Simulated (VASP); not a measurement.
# Li3GaAs2 (P-3m1) in VASP: relaxation of cell and atoms with PBE

Aim: the relaxation of cell and atoms of Li3GaAs2 with PBE.

Program: VASP 6.6.1. These are calculated values, not measurements. Logs are shortened: lines on timing, memory, paths and dates and some standing lists are left out, and cuts for length are marked.

## (1) The cell of the first run

Symmetry: P-3m1, No. 164, trigonal system. The conventional cell has a = 5.328 Å, b = 5.328 Å, c = 4.538 Å, α = 90.00°, β = 90.00°, γ = 120.00°. Within 2.8 Å of Li (site symmetry 2/m) lie 2 As at 2.10 Å and 4 Li at 2.66 Å. Within 4.2 Å of Ga (site symmetry -3m) lie 6 As at 3.19 Å and 12 Li at 3.50 Å. As (site symmetry 3m) has 3 Li at 2.10 Å within 2.8 Å.

The cell was built from a structure type or drawn by symmetry, and may not be a known phase.

## (2) Relaxation of cell and atoms, PBE

File INCAR:

```
ALGO = Normal
EDIFF = 1E-7
EDIFFG = -0.04
ENCUT = 600
GGA = PE
IBRION = 2
ISIF = 3
ISMEAR = 0
LASPH = T
LCHARG = F
LREAL = F
LWAVE = F
NELM = 100
NSW = 90
PREC = Accurate
SIGMA = 0.1
```

File KPOINTS:

```
k-points
0
Gamma
  6 6 4
```

File POSCAR:

```
Li3GaAs2
1.0
    5.3280117300      0.0000000000      0.0000000000
   -2.6640058600      4.6141935100      0.0000000000
    0.0000000000      0.0000000000      4.5380552000
Li Ga As
3 1 2
Direct
    0.0000000000      0.5000000000      0.0000000000
    0.5000000000      0.0000000000      0.0000000000
    0.5000000000      0.5000000000      0.0000000000
    0.0000000000      0.0000000000      0.5000000000
    0.3333333300      0.6666666700      0.6836842300
    0.6666666700      0.3333333300      0.3163157700
```

Potentials or basis: VASP PAW PBE potentials, release 64 (Li_sv, Ga_d, As).

Launch:

```sh
> cat potpaw_PBE.64/Li_sv/POTCAR potpaw_PBE.64/Ga_d/POTCAR potpaw_PBE.64/As/POTCAR > POTCAR
> mpirun -np 1 vasp_std > vasp.out
```

OUTCAR:

```text
EDIFF = 1E-7
   EDIFFG = -0.04
   ENCUT = 600
   GGA = PE
   IBRION = 2
   ISIF = 3
   ISMEAR = 0
   LASPH = T
   LREAL = F
   NELM = 100
   NSW = 90
   PREC = Accurate

 ion  position               nearest neighbor table
   1  0.000  0.500  0.000-   5 2.10   6 2.10
   2  0.500  0.000  0.000-   5 2.10   6 2.10
   3  0.500  0.500  0.000-   5 2.10   6 2.10
   4  0.000  0.000  0.500-
   5  0.333  0.667  0.684-   2 2.10   1 2.10   3 2.10
   6  0.667  0.333  0.316-   2 2.10   1 2.10   3 2.10

  LATTYP: Found a hexagonal cell.
 ALAT       =     5.3280117300
 C/A-ratio  =     0.8517352119

  Lattice vectors:

 A1 = (   5.3280117300,   0.0000000000,   0.0000000000)
 A2 = (  -2.6640058600,   4.6141935100,   0.0000000000)
 A3 = (   0.0000000000,   0.0000000000,   4.5380552000)

Analysis of symmetry for initial positions (statically):
=====================================================================
 Subroutine PRICEL returns:
 Original cell was already a primitive cell.

 Routine SETGRP: Setting up the symmetry group for a
 hexagonal supercell.

 Subroutine GETGRP returns: Found 12 space group operations
 (whereof 12 operations were pure point group operations)
 out of a pool of 24 trial point group operations.

The static configuration has the point symmetry D_3d.

Analysis of symmetry for dynamics (positions and initial velocities):
=====================================================================
 Subroutine PRICEL returns:
 Original cell was already a primitive cell.

 Routine SETGRP: Setting up the symmetry group for a
 hexagonal supercell.

 Subroutine GETGRP returns: Found 12 space group operations
 (whereof 12 operations were pure point group operations)
 out of a pool of 24 trial point group operations.

The dynamic configuration has the point symmetry D_3d.

 Subroutine INISYM returns: Found 12 space group operations
 (whereof 12 operations are pure point group operations),
 and found     1 'primitive' translations

----------------------------------------------------------------------------------------

                                     Primitive cell

  volume of cell :     111.5657

  direct lattice vectors                    reciprocal lattice vectors
     5.328011730  0.000000000  0.000000000     0.187687274  0.108361298  0.000000000
    -2.664005860  4.614193510  0.000000000     0.000000000  0.216722597  0.000000000
     0.000000000  0.000000000  4.538055200     0.000000000  0.000000000  0.220358712

  length of vectors
     5.328011730  5.328011728  4.538055200     0.216722597  0.216722597  0.220358712

  position of ions in fractional coordinates (direct lattice)
     1.000000000  0.500000000  0.000000000
     0.500000000  0.000000000  0.000000000
     0.500000000  0.500000000  0.000000000
     0.000000000  0.000000000  0.500000000
     0.333333330  0.666666670  0.683684230
     0.666666670  0.333333330  0.316315770

  ion indices of the primitive-cell ions
   primitive index   ion index
                 1           1
                 2           2
                 3           3
                 4           4
                 5           5
                 6           6

----------------------------------------------------------------------------------------

 KPOINTS: k-points

Automatic generation of k-mesh.
 Grid dimensions read from file:
 generate k-points for:    6    6    4

 Generating k-lattice:

  Cartesian coordinates                     Fractional coordinates (reciprocal lattice)
     0.031281212  0.018060216  0.000000000     0.166666667  0.000000000  0.000000000
     0.000000000  0.036120433  0.000000000     0.000000000  0.166666667  0.000000000
     0.000000000  0.000000000  0.055089678     0.000000000  0.000000000  0.250000000

  Length of vectors
     0.036120433  0.036120433  0.055089678

  Shift w.r.t. Gamma in fractional coordinates (k-lattice)
     0.000000000  0.000000000  0.000000000

 Subroutine IBZKPT returns following result:
 ===========================================

 Found     24 irreducible k-points:

 Following reciprocal coordinates:
            Coordinates               Weight
  0.000000  0.000000  0.000000      1.000000
  0.166667  0.000000  0.000000      6.000000
  0.333333  0.000000  0.000000      6.000000
  0.500000  0.000000  0.000000      3.000000
  0.166667  0.166667  0.000000      6.000000
  0.333333  0.166667  0.000000     12.000000
[... 16 lines left out ...]
  0.333333  0.166667  0.500000     12.000000
  0.333333  0.333333  0.500000      2.000000
   k-points           NKPTS =     24   k-points in BZ     NKDIM =     24   number of bands    NBANDS=     20
   number of dos      NEDOS =    301   number of ions     NIONS =      6
   total plane-waves  NPLWV =  82944
   dimension x,y,z NGX =    48 NGY =   48 NGZ =   36
   dimension x,y,z NGXF=    96 NGYF=   96 NGZF=   72
   ions per type =               3   1   2
   NGX,Y,Z   is equivalent  to a cutoff of  14.98, 14.98, 13.19 a.u.
   NGXF,Y,Z  is equivalent  to a cutoff of  29.95, 29.95, 26.38 a.u.
 SYSTEM =  unknown system
   PREC   = accura    normal or accurate (medium, high low for compatibility)
   ISTART =      0    job   : 0-new  1-cont  2-samecut
   ICHARG =      2    charge: 1-file 2-atom 10-const
   ISPIN  =      1    spin polarized calculation?
   LNONCOLLINEAR =      F non collinear calculations
   LSORBIT =      F    spin-orbit coupling
   LASPH  =      T    aspherical Exc in radial PAW
   ENCUT  =  600.0 eV  44.10 Ry    6.64 a.u.  10.64 10.64  9.06*2*pi/ulx,y,z
   NELM   =    100;   NELMIN=  2; NELMDL= -5     # of ELM steps
   EDIFF  = 0.1E-06   stopping-criterion for ELM
   LREAL  =      F    real-space projection
   EDIFFG = -.4E-01   stopping-criterion for IOM
   NSW    =     90    number of steps for IOM
   IBRION =      2    ionic relax: 0-MD 1-quasi-New 2-CG
   NFREE  =      1    steps in history (QN), initial steepest desc. (CG)
   ISIF   =      3    stress and relaxation
   ISYM   =      2    0-nonsym 1-usesym 2-fastsym
   POTIM  = 0.5000    time-step for ionic-motion
   TEBEG  =    0.0;   TEEND  =   0.0 temperature during run
   PSTRESS=    0.0 pullay stress
   NELECT =      32.0000    total number of electrons
   NUPDOWN=      -1.0000    fix difference up-down
   EMIN   =  10.00;   EMAX   =-10.00  energy-range for DOS
   EFERMI =   0.00;   METHOD = LEGACY
   ISMEAR =     0;   SIGMA  =   0.10  broadening in eV -4-tet -1-fermi 0-gaus
   EFERMI_NEDOS =   21; number of points for ismear=-14 and -15
   IALGO  =     38    algorithm
   IMIX   =      4    mixing-type and parameters
     AMIX     =   0.40;   BMIX     =  1.00
     AMIX_MAG =   1.60;   BMIX_MAG =  1.00
  volume/ion in A,a.u.               =      18.59       125.48
  Fermi-wavevector in a.u.,A,eV,Ry     =   1.079646  2.040234 15.859423  1.165635
  Thomas-Fermi vector in A             =   2.215616
   LORBIT       =      0    0 simple, 1 ext, 2 COOP (PROOUT), +10 PAW based schemes
   GGA     = PE    functional components
   LHFCALC =     F    Hartree Fock is set to
   AEXX    =    0.0000 exact exchange contribution
   IVDW    =     0    specifies the selected vdW correction
   LEPSILON=     F    determine dielectric tensor
   LRPA    =     F    only Hartree local field effects (RPA)
 conjugate gradient relaxation of ions
 non-spin polarized calculation
 Gauss-broadening in eV      SIGMA  =   0.10
  energy-cutoff  :      600.00
  volume of cell :      111.57
 maximum number of plane-waves:      3748
 NGX is ok and might be reduce to    48
   NGX = 21   NGY = 21   NGZ = 19

--------------------------------------- Ionic step        1  -------------------------------------------

 number of electron      32.0000006 magnetization

 Free energy of the ion-electron system (eV)
  ---------------------------------------------------
  ext. energy  EPLUGINS =         0.00000000
  ---------------------------------------------------
  free energy    TOTEN  =       -15.77252959 eV

  energy without entropy =      -15.75350677  energy(sigma->0) =      -15.76301818

------------------------ aborting loop because EDIFF is reached ----------------------------------------

  FORCE on cell =-STRESS in cart. coord.  units (eV):
  Direction    XX          YY          ZZ          XY          YZ          ZX
  --------------------------------------------------------------------------------------
  -------------------------------------------------------------------------------------
  Total        5.5823673      5.5823673      8.4378822      0.0000000      0.0000000      0.0000000
  in kB       80.1674808     80.1674808    121.1750731      0.0000001      0.0000000      0.0000000
  external PRESSURE =      93.8366783 kB  Pullay stress =       0.0000000 kB
[... 101 lines left out ...]
  FREE ENERGIE OF THE ION-ELECTRON SYSTEM (eV)
  ---------------------------------------------------
  free  energy   TOTEN  =       -18.1294004767 eV

  energy  without entropy=      -18.1192540609  energy(sigma->0) =      -18.12432727

 E-fermi :   2.3667     XC(G=0):  -8.4973

 val. band max:        2.3656936400   @ k =   0.1667   0.1667   0.0000
 cond. band min:       2.3788603290   @ k =   0.3333   0.0000   0.0000
 fundamental gap:      0.0131666890
 Fermi energy:         2.3666544587

 k-point     1 :       0.0000    0.0000    0.0000
  band No.  band energies     occupation
      1     -44.2125      2.00000
      2     -44.1865      2.00000
      3     -44.1865      2.00000
      4     -12.2946      2.00000
      5     -12.2832      2.00000
      6     -12.2832      2.00000
[... 12 lines left out ...]
     19       4.4945      0.00000
[... 513 lines left out ...]
      4     -12.2880      2.00000
      5     -12.2848      2.00000
      6     -12.2848      2.00000
[... 12 lines left out ...]
     19       5.5105      0.00000
     20       5.5105      0.00000

[... ionic steps 4 to 8 ...]

--------------------------------------- Ionic step        9  -------------------------------------------

 number of electron      31.9999997 magnetization

------------------------ aborting loop because EDIFF is reached ----------------------------------------

  FORCE on cell =-STRESS in cart. coord.  units (eV):
  Direction    XX          YY          ZZ          XY          YZ          ZX
  --------------------------------------------------------------------------------------
  -------------------------------------------------------------------------------------
  Total        0.5072478      0.5072478      0.6109273      0.0000000     -0.0000000      0.0000000
  in kB        8.0019545      8.0019545      9.6375234      0.0000000     -0.0000000      0.0000000
  external PRESSURE =       8.5471441 kB  Pullay stress =       0.0000000 kB
[... 65 lines left out ...]
  energy  without entropy=      -19.6171963714  energy(sigma->0) =      -19.62453138

--------------------------------------- Ionic step       11  -------------------------------------------

 number of electron      31.9999992 magnetization

 Free energy of the ion-electron system (eV)
  ---------------------------------------------------
  ext. energy  EPLUGINS =         0.00000000
  ---------------------------------------------------
  free energy    TOTEN  =       -19.63677545 eV

  energy without entropy =      -19.62222969  energy(sigma->0) =      -19.62950257

 E-fermi :   3.9361     XC(G=0):  -9.3475

 val. band max:        3.8801665049   @ k =   0.5000   0.0000   0.2500
 cond. band min:       3.9582600055   @ k =   0.1667   0.1667   0.2500
 fundamental gap:      0.0780935005
 Fermi energy:         3.9361477114

 k-point     1 :       0.0000    0.0000    0.0000
  band No.  band energies     occupation
      1     -42.5111      2.00000
      2     -42.4689      2.00000
      3     -42.4689      2.00000
      4     -10.9173      2.00000
      5     -10.9125      2.00000
      6     -10.9125      2.00000
[... 12 lines left out ...]
     19       7.0967      0.00000
[... 561 lines left out ...]
  FREE ENERGIE OF THE ION-ELECTRON SYSTEM (eV)
  ---------------------------------------------------
  free  energy   TOTEN  =       -19.6367754457 eV

  energy  without entropy=      -19.6222296884  energy(sigma->0) =      -19.62950257

 reached required accuracy - stopping structural energy minimisation
```

Run time: 6.4 min. Hardware: 1 thread of Intel Xeon 6975P-C (Granite Rapids), shared host; peak memory 0.33 GiB.

Results:

```
Free energy                           : -19.6368 eV
Relaxed volume                        : 17.30 Å³/atom
Relaxed cell                          : a = 5.318 Å, b = 5.318 Å, c = 4.239 Å, α = 90.00°, β = 90.00°, γ = 120.00°
Space group after relaxing (to 0.1 Å) : P6/mmm (No. 191)
Energy gained by relaxing             : 644.0 meV/atom
Ionic steps                           : 11
Pressure after relaxing               : 0.0 GPa
Largest force after relaxing          : 0.013 eV/Å
Band gap on the k mesh                : zero (bands 16 and 17 overlap by 1.80 eV)
```

Forces in eV/Å, atoms in the order of the input:
```
Li   0.000  0.000  0.000
Li   0.000  0.000  0.000
Li   0.000  0.000  0.000
Ga   0.000  0.000  0.000
As   0.000  0.000 -0.013
As   0.000  0.000  0.013
```

Step by step:
```tsv
step	energy change (eV)	largest force (eV/Å)	pressure (GPa)	volume (Å³)
1	0.0000	5.1576	9.38	111.57
2	-2.1755	2.0889	-1.35	130.07
3	-2.3569	1.2055	-3.73	137.65
4	-2.8048	1.1798	-3.63	128.70
5	-3.7493	0.7107	0.06	104.00
6	-3.7291	0.2648	4.52	94.63
7	-3.7854	0.5751	1.84	99.63
8	-3.7851	0.5398	2.18	98.90
9	-3.8587	0.0133	0.85	101.56
10	-3.8593	0.0667	0.74	101.84
11	-3.8642	0.0125	-0.05	103.82
```

Final structure:
```
CELL_PARAMETERS angstrom
5.31814 0.00000 0.00000
-2.65907 4.60565 0.00000
0.00000 0.00000 4.23851
ATOMIC_POSITIONS crystal
Li 0.00000 0.50000 0.00000
Li 0.50000 0.00000 0.00000
Li 0.50000 0.50000 0.00000
Ga 0.00000 0.00000 0.50000
As 0.33333 0.66667 0.50056
As 0.66667 0.33333 0.49945
```

Levels at points of the mesh, in eV from the Fermi level:
```tsv
k point	band 12	band 13	band 14	band 15	band 16	band 17	band 18	band 19	band 20
(0.00, 0.00, 0.00)	-3.38	-3.38	-3.22	-2.44	-2.44	0.14	1.85	3.16	3.99
(0.50, 0.00, 0.00)	-4.63	-2.26	-1.40	-0.28	-0.14	0.99	2.31	2.62	2.72
(0.00, 0.00, 0.50)	-3.74	-3.43	-3.43	-2.80	-1.66	-1.66	0.98	2.22	2.22
(0.50, 0.00, 0.50)	-4.46	-3.95	-3.59	-1.29	0.10	0.15	1.55	1.95	3.57
```

Caveat: the cutoff is under 1.25 times the usual one of these potentials, so pressure, stress and relaxed cells hold a basis-set (Pulay) error.
